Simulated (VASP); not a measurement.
# LiBe3H6 (P4_2/m) in VASP: further runs

LiBe3H6 is run at these levels: PBE; tasks: single point, relaxation of cell and atoms.

Program: VASP 6.6.1. These are calculated values, not measurements. Logs are shortened: lines on timing, memory, paths and dates and some standing lists are left out, and cuts for length are marked.

### Step 1. The cell of the first run

The structure is tetragonal, space group P4_2/m (No. 84). Conventional cell: a = 5.064 Å, b = 5.064 Å, c = 5.484 Å, α = 90.00°, β = 90.00°, γ = 90.00°. Within 2.9 Å of Li (site symmetry 2/m) lie 12 H at 2.20 to 2.74 Å and 6 Be at 2.28 to 2.88 Å. Be (site symmetry -4) has 4 H at 1.58 Å within 2.1 Å. Within 1.8 Å of Be (site symmetry m) lie 4 H at 1.34 to 1.58 Å. H (site symmetry 1) has 2 Be at 1.45 to 1.58 Å within 1.9 Å. H (site symmetry 2/m) has 2 Be at 1.34 Å within 1.8 Å. Within 2.1 Å of H (site symmetry 2/m) lie 2 Be at 1.58 Å.

### Step 2. Single point, PBE

File INCAR:

```
SYSTEM = LiBe3H6
  PREC = Accurate
  ENCUT = 520
  EDIFF = 1E-6
  ISMEAR = 0
  SIGMA = 0.1
  LREAL = Auto
  LASPH = .True.
  NELM = 100
  ALGO = Normal
  ISIF = 2
  LWAVE = .False.
  LCHARG = .False.
  GGA = PE
  NBANDS = 31
```

File KPOINTS:

```
Automatic mesh
0
Gamma
  8 8 8
  0 0 0
```

File POSCAR:

```
LiBe3H6
1.0
    5.0638623029      0.0000000000      0.0000000000
    0.0000000000      5.0638623029      0.0000000000
    0.0000000000      0.0000000000      5.4839084966
Li Be H
2 6 12
Direct
    0.0000000000      0.5000000000      0.5000000000
    0.5000000000      0.0000000000      0.0000000000
    0.0000000000      0.0000000000      0.2500000000
    0.0000000000      0.0000000000      0.7500000000
    0.6441548864      0.2226240068      0.5000000000
    0.3558451136      0.7773759932      0.5000000000
    0.7773759932      0.6441548864      0.0000000000
    0.2226240068      0.3558451136      0.0000000000
    0.7812864638      0.2229126861      0.2676834920
    0.2187135362      0.7770873139      0.2676834920
    0.7770873139      0.7812864638      0.2323165080
    0.2229126861      0.2187135362      0.2323165080
    0.7812864638      0.2229126861      0.7323165080
    0.2187135362      0.7770873139      0.7323165080
    0.7770873139      0.7812864638      0.7676834920
    0.2229126861      0.2187135362      0.7676834920
    0.5000000000      0.0000000000      0.5000000000
    0.5000000000      0.5000000000      0.5000000000
    0.5000000000      0.5000000000      0.0000000000
    0.0000000000      0.5000000000      0.0000000000
```

Potentials or basis: VASP PAW PBE potentials, release 64 (Li_sv, Be, H).

Launch:

```sh
> cat potpaw_PBE.64/Li_sv/POTCAR potpaw_PBE.64/Be/POTCAR potpaw_PBE.64/H/POTCAR > POTCAR
> mpirun -np 1 vasp_std > vasp.out
```

OUTCAR:

```text
SYSTEM = LiBe3H6
   PREC = Accurate
   ENCUT = 520
   EDIFF = 1E-6
   ISMEAR = 0
   LREAL = Auto
   LASPH = .True.
   NELM = 100
   ISIF = 2
   GGA = PE

 ion  position               nearest neighbor table
   1  0.000  0.500  0.500-   5 2.28   6 2.28
   2  0.500  0.000  0.000-   7 2.28   8 2.28
   3  0.000  0.000  0.250-   9 1.58  10 1.58  11 1.58  12 1.58
   4  0.000  0.000  0.750-  13 1.58  14 1.58  15 1.58  16 1.58
   5  0.644  0.223  0.500-  17 1.34  13 1.45   9 1.45  18 1.58   1 2.28
   6  0.356  0.777  0.500-  17 1.34  14 1.45  10 1.45  18 1.58   1 2.28
   7  0.777  0.644  0.000-  20 1.34  15 1.45  11 1.45  19 1.58   2 2.28
   8  0.223  0.356  0.000-  20 1.34  16 1.45  12 1.45  19 1.58   2 2.28
   9  0.781  0.223  0.268-   5 1.45   3 1.58
  10  0.219  0.777  0.268-   6 1.45   3 1.58
  11  0.777  0.781  0.232-   7 1.45   3 1.58
  12  0.223  0.219  0.232-   8 1.45   3 1.58
  13  0.781  0.223  0.732-   5 1.45   4 1.58
  14  0.219  0.777  0.732-   6 1.45   4 1.58
  15  0.777  0.781  0.768-   7 1.45   4 1.58
  16  0.223  0.219  0.768-   8 1.45   4 1.58
  17  0.500  0.000  0.500-   5 1.34   6 1.34
  18  0.500  0.500  0.500-   5 1.58   6 1.58
  19  0.500  0.500  0.000-   7 1.58   8 1.58
  20  0.000  0.500  0.000-   7 1.34   8 1.34

  LATTYP: Found a simple tetragonal cell.
 ALAT       =     5.0638623029
 C/A-ratio  =     1.0829497661

  Lattice vectors:

 A1 = (   5.0638623029,   0.0000000000,   0.0000000000)
 A2 = (   0.0000000000,   5.0638623029,   0.0000000000)
 A3 = (   0.0000000000,   0.0000000000,   5.4839084966)

Analysis of symmetry for initial positions (statically):
=====================================================================
 Subroutine PRICEL returns:
 Original cell was already a primitive cell.

 Routine SETGRP: Setting up the symmetry group for a
 simple tetragonal supercell.

 Subroutine GETGRP returns: Found  8 space group operations
 (whereof  4 operations were pure point group operations)
 out of a pool of 16 trial point group operations.

The static configuration has the point symmetry C_2h.
 The point group associated with its full space group is C_4h.

Analysis of symmetry for dynamics (positions and initial velocities):
=====================================================================
 Subroutine PRICEL returns:
 Original cell was already a primitive cell.

 Routine SETGRP: Setting up the symmetry group for a
 simple tetragonal supercell.

 Subroutine GETGRP returns: Found  8 space group operations
 (whereof  4 operations were pure point group operations)
 out of a pool of 16 trial point group operations.

The dynamic configuration has the point symmetry C_2h.
 The point group associated with its full space group is C_4h.

 Subroutine INISYM returns: Found  8 space group operations
 (whereof  4 operations are pure point group operations),
 and found     1 'primitive' translations

----------------------------------------------------------------------------------------

                                     Primitive cell

  volume of cell :     140.6222

  direct lattice vectors                    reciprocal lattice vectors
     5.063862303  0.000000000  0.000000000     0.197477724  0.000000000  0.000000000
     0.000000000  5.063862303  0.000000000     0.000000000  0.197477724  0.000000000
     0.000000000  0.000000000  5.483908497     0.000000000  0.000000000  0.182351693

  length of vectors
     5.063862303  5.063862303  5.483908497     0.197477724  0.197477724  0.182351693

  position of ions in fractional coordinates (direct lattice)
     0.000000000  0.500000000  0.500000000
     0.500000000  0.000000000  0.000000000
     0.000000000  0.000000000  0.250000000
     0.000000000  0.000000000  0.750000000
     0.644154886  0.222624007  0.500000000
     0.355845114  0.777375993  0.500000000
[... 12 lines left out ...]
     0.500000000  0.500000000  0.000000000
     0.000000000  0.500000000  0.000000000

  ion indices of the primitive-cell ions
   primitive index   ion index
                 1           1
                 2           2
                 3           3
                 4           4
                 5           5
                 6           6
[... 12 lines left out ...]
                19          19
                20          20

----------------------------------------------------------------------------------------

 KPOINTS: Automatic mesh

Automatic generation of k-mesh.
 Grid dimensions read from file:
 generate k-points for:    8    8    8

 Generating k-lattice:

  Cartesian coordinates                     Fractional coordinates (reciprocal lattice)
     0.024684715  0.000000000  0.000000000     0.125000000  0.000000000  0.000000000
     0.000000000  0.024684715  0.000000000     0.000000000  0.125000000  0.000000000
     0.000000000  0.000000000  0.022793962     0.000000000  0.000000000  0.125000000

  Length of vectors
     0.024684715  0.024684715  0.022793962

  Shift w.r.t. Gamma in fractional coordinates (k-lattice)
     0.000000000  0.000000000  0.000000000

 Subroutine IBZKPT returns following result:
 ===========================================

 Found     90 irreducible k-points:

 Following reciprocal coordinates:
            Coordinates               Weight
  0.000000  0.000000  0.000000      1.000000
  0.125000  0.000000  0.000000      4.000000
  0.250000  0.000000  0.000000      4.000000
  0.375000  0.000000  0.000000      4.000000
  0.500000  0.000000  0.000000      2.000000
  0.125000  0.125000  0.000000      4.000000
[... 16 lines left out ...]
  0.500000  0.000000  0.125000      4.000000
  0.125000  0.125000  0.125000      8.000000
 [... further k-points ...]
   k-points           NKPTS =     90   k-points in BZ     NKDIM =     90   number of bands    NBANDS=     31
   number of dos      NEDOS =    301   number of ions     NIONS =     20
   total plane-waves  NPLWV =  67200
   dimension x,y,z NGX =    40 NGY =   40 NGZ =   42
   dimension x,y,z NGXF=    80 NGYF=   80 NGZF=   84
   ions per type =               2   6  12
   NGX,Y,Z   is equivalent  to a cutoff of  13.13, 13.13, 12.73 a.u.
   NGXF,Y,Z  is equivalent  to a cutoff of  26.26, 26.26, 25.46 a.u.
 SYSTEM =  LiBe3H6
   PREC   = accura    normal or accurate (medium, high low for compatibility)
   ISTART =      0    job   : 0-new  1-cont  2-samecut
   ICHARG =      2    charge: 1-file 2-atom 10-const
   ISPIN  =      1    spin polarized calculation?
   LNONCOLLINEAR =      F non collinear calculations
   LSORBIT =      F    spin-orbit coupling
   LASPH  =      T    aspherical Exc in radial PAW
   ENCUT  =  520.0 eV  38.22 Ry    6.18 a.u.   9.42  9.42 10.20*2*pi/ulx,y,z
   NELM   =    100;   NELMIN=  2; NELMDL= -5     # of ELM steps
   EDIFF  = 0.1E-05   stopping-criterion for ELM
   LREAL  =      T    real-space projection
   EDIFFG = 0.1E-04   stopping-criterion for IOM
   NSW    =      0    number of steps for IOM
   IBRION =     -1    ionic relax: 0-MD 1-quasi-New 2-CG
   NFREE  =      0    steps in history (QN), initial steepest desc. (CG)
   ISIF   =      2    stress and relaxation
   ISYM   =      2    0-nonsym 1-usesym 2-fastsym
   POTIM  = 0.5000    time-step for ionic-motion
   TEBEG  =    0.0;   TEEND  =   0.0 temperature during run
   PSTRESS=    0.0 pullay stress
   NELECT =      30.0000    total number of electrons
   NUPDOWN=      -1.0000    fix difference up-down
   EMIN   =  10.00;   EMAX   =-10.00  energy-range for DOS
   EFERMI =   0.00;   METHOD = LEGACY
   ISMEAR =     0;   SIGMA  =   0.10  broadening in eV -4-tet -1-fermi 0-gaus
   EFERMI_NEDOS =   21; number of points for ismear=-14 and -15
   IALGO  =     38    algorithm
   IMIX   =      4    mixing-type and parameters
     AMIX     =   0.40;   BMIX     =  1.00
     AMIX_MAG =   1.60;   BMIX_MAG =  1.00
  volume/ion in A,a.u.               =       7.03        47.45
  Fermi-wavevector in a.u.,A,eV,Ry     =   0.978207  1.848542 13.019254  0.956888
  Thomas-Fermi vector in A             =   2.108964
   LORBIT       =      0    0 simple, 1 ext, 2 COOP (PROOUT), +10 PAW based schemes
   GGA     = PE    functional components
   LHFCALC =     F    Hartree Fock is set to
   AEXX    =    0.0000 exact exchange contribution
   IVDW    =     0    specifies the selected vdW correction
   LEPSILON=     F    determine dielectric tensor
   LRPA    =     F    only Hartree local field effects (RPA)
 non-spin polarized calculation
 Gauss-broadening in eV      SIGMA  =   0.10
  energy-cutoff  :      520.00
  volume of cell :      140.62
 maximum number of plane-waves:      3814
 NGX is ok and might be reduce to    40

 number of electron      30.0000009 magnetization

 Free energy of the ion-electron system (eV)
  ---------------------------------------------------
  ext. energy  EPLUGINS =         0.00000000
  ---------------------------------------------------
  free energy    TOTEN  =       -65.32001953 eV

  energy without entropy =      -65.31575128  energy(sigma->0) =      -65.31788540

 E-fermi :   3.2578     XC(G=0):  -8.9444

 val. band max:        3.2218647180   @ k =   0.5000   0.0000   0.3750
 cond. band min:       3.2692065973   @ k =   0.3750   0.0000   0.3750
 fundamental gap:      0.0473418793
 Fermi energy:         3.2577815794

 k-point     1 :       0.0000    0.0000    0.0000
  band No.  band energies     occupation
      1     -44.7381      2.00000
      2     -44.7378      2.00000
      3      -7.8857      2.00000
      4      -4.7966      2.00000
      5      -4.3573      2.00000
      6      -4.2467      2.00000
[... 19 lines left out ...]
     26       8.3932      0.00000
     27       8.3932      0.00000

 k-point     2 :       0.1250    0.0000    0.0000
  band No.  band energies     occupation
      1     -44.7381      2.00000
      2     -44.7378      2.00000
      3      -7.8188      2.00000
      4      -4.8803      2.00000
      5      -4.7344      2.00000
      6      -4.2005      2.00000
[... 652 lines left out ...]
 k-point    24 :       0.1250    0.1250    0.1250
  band No.  band energies     occupation
      1     -44.7380      2.00000
      2     -44.7378      2.00000
      3      -7.6952      2.00000
      4      -5.2721      2.00000
      5      -4.5930      2.00000
      6      -4.5643      2.00000
[... 19 lines left out ...]
     26       8.7328      0.00000
     27       9.1540      0.00000

 [... further k-points ...]

 [bands above 27 left out]

------------------------ aborting loop because EDIFF is reached ----------------------------------------

  FORCE on cell =-STRESS in cart. coord.  units (eV):
  Direction    XX          YY          ZZ          XY          YZ          ZX
  --------------------------------------------------------------------------------------
  -------------------------------------------------------------------------------------
  Total       -0.0772346     -0.0772346     -0.1249346      0.0000001      0.0000000      0.0000000
  in kB       -0.8799714     -0.8799714     -1.4234409      0.0000007      0.0000000      0.0000000
  external PRESSURE =      -1.0611279 kB  Pullay stress =       0.0000000 kB

 VOLUME and BASIS-vectors are now :
 -----------------------------------------------------------------------------
  energy-cutoff  :      520.00
  volume of cell :      140.62
      direct lattice vectors                 reciprocal lattice vectors
     5.063862303  0.000000000  0.000000000     0.197477724  0.000000000  0.000000000
     0.000000000  5.063862303  0.000000000     0.000000000  0.197477724  0.000000000
     0.000000000  0.000000000  5.483908497     0.000000000  0.000000000  0.182351693

 POSITION                                       TOTAL-FORCE (eV/Angst)
 -----------------------------------------------------------------------------------
      0.00000      2.53193      2.74195         0.000000     -0.000000      0.000000
      2.53193      0.00000      0.00000         0.000000     -0.000000      0.000000
      0.00000      0.00000      1.37098         0.000000     -0.000000      0.000000
      0.00000      0.00000      4.11293         0.000000     -0.000000      0.000000
      3.26191      1.12734      2.74195        -0.001704     -0.001151      0.000000
      1.80195      3.93652      2.74195         0.001704      0.001151      0.000000
[... 12 lines left out ...]
      2.53193      2.53193      0.00000         0.000000     -0.000000      0.000000
      0.00000      2.53193      0.00000         0.000000     -0.000000      0.000000
 -----------------------------------------------------------------------------------
    total drift:                                0.000000      0.000000     -0.000000

  FREE ENERGIE OF THE ION-ELECTRON SYSTEM (eV)
  ---------------------------------------------------
  free  energy   TOTEN  =       -65.3200195290 eV

  energy  without entropy=      -65.3157512769  energy(sigma->0) =      -65.31788540
```

Wall time 6.5 min (1 thread of Intel Xeon 6975P-C (Granite Rapids), shared host); peak memory 0.39 GiB.

Results:

- Free energy: -65.3200 eV
- Largest force: 0.006 eV/Å
- Band gap on the k mesh: zero (bands 15 and 16 overlap by 1.19 eV)

Forces in eV/Å, atoms in the order of the input:
```
Li   0.000  0.000  0.000
Li   0.000  0.000  0.000
Be   0.000  0.000  0.000
Be   0.000  0.000  0.000
Be  -0.002 -0.001  0.000
Be   0.002  0.001  0.000
Be   0.001 -0.002  0.000
Be  -0.001  0.002  0.000
H   -0.001  0.003 -0.006
H    0.001 -0.003 -0.006
H   -0.003 -0.001  0.006
H    0.003  0.001  0.006
H   -0.001  0.003  0.006
H    0.001 -0.003  0.006
H   -0.003 -0.001 -0.006
H    0.003  0.001 -0.006
H    0.000  0.000  0.000
H    0.000  0.000  0.000
H    0.000  0.000  0.000
H    0.000  0.000  0.000
```

Caveat: the cutoff is under 1.25 times the usual one of these potentials, so pressure, stress and relaxed cells hold a basis-set (Pulay) error.

(Continued in part 2 of 3.)

The gap in the log of VASP goes by the Fermi energy; the results here count the filled bands.